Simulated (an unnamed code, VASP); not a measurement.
**Two plane-wave programs on ScV2WS2**

```
CELL_PARAMETERS angstrom
4.35290 0.68029 0.51403
-1.57109 2.73562 0.00362
1.53146 0.86060 14.31713
ATOMIC_POSITIONS crystal
Sc 0.00125 0.00064 0.24984
Sc 0.00127 0.00067 0.74984
V 0.63649 0.31823 0.41753
V 0.63650 0.31826 0.91752
V 0.36316 0.68159 0.08237
V 0.36316 0.68155 0.58239
W 0.99962 0.99979 0.50008
W 0.99964 0.99983 0.00006
S 0.73390 0.36696 0.13658
S 0.73389 0.36693 0.63661
S 0.26555 0.63276 0.36360
S 0.26557 0.63279 0.86358
```

Change from the starting cell: cell x2, atoms moved at random (sigma 0.1 Å) and cell strained at random (1.5 %), then relaxed without symmetry.

Alike in both runs: functional PBE; k mesh 6 × 6 × 2; occupations gaussian, width 0.2 eV; no spin polarisation.

The unnamed code relaxed the structure, and its values are those at the end. VASP's run is a single point on that final structure, the one shown.

|  | VASP | unnamed code |
| --- | --- | --- |
| version | VASP 6.6.1 | unnamed code |
| potentials or method | VASP PAW PBE potentials, release 64 (Sc_sv, V_sv, W_sv, S), cutoff 520 eV | scalar-relativistic, plane waves, PAW |
| valence electrons in the cell | 126 | 126 |

|  | VASP | unnamed code | unnamed code less VASP |
| --- | --- | --- | --- |
| gap on the k mesh at the Fermi level (eV) | none | none | - |
| pressure (GPa) | 0.2 | 0.0 | -0.20 |
| rms of the force components (eV/Å) | 0.004 | 0.005 | +0.0010 |

A gap of «none» marks a metal or a gap that the smearing closes. The functional is the same, so the differences come from potentials, cutoffs and numerics.

Neither program's run includes spin-orbit coupling.

Run times:

- unnamed code: 6.2 min of wall time on 1 thread of an AMD EPYC 9R45 (Zen 5), started by `dft run input.yaml --threads 1 --pin off --max-ram 2560MiB --backend cpu --events-out ev --progress --plain --runs-dir out`.

Each time is that of a single run on a host shared with other jobs, which can slow it. The unnamed code's time covers its whole relaxation, of 20 steps. The unnamed code was a development build. These times show the scale of the cost.
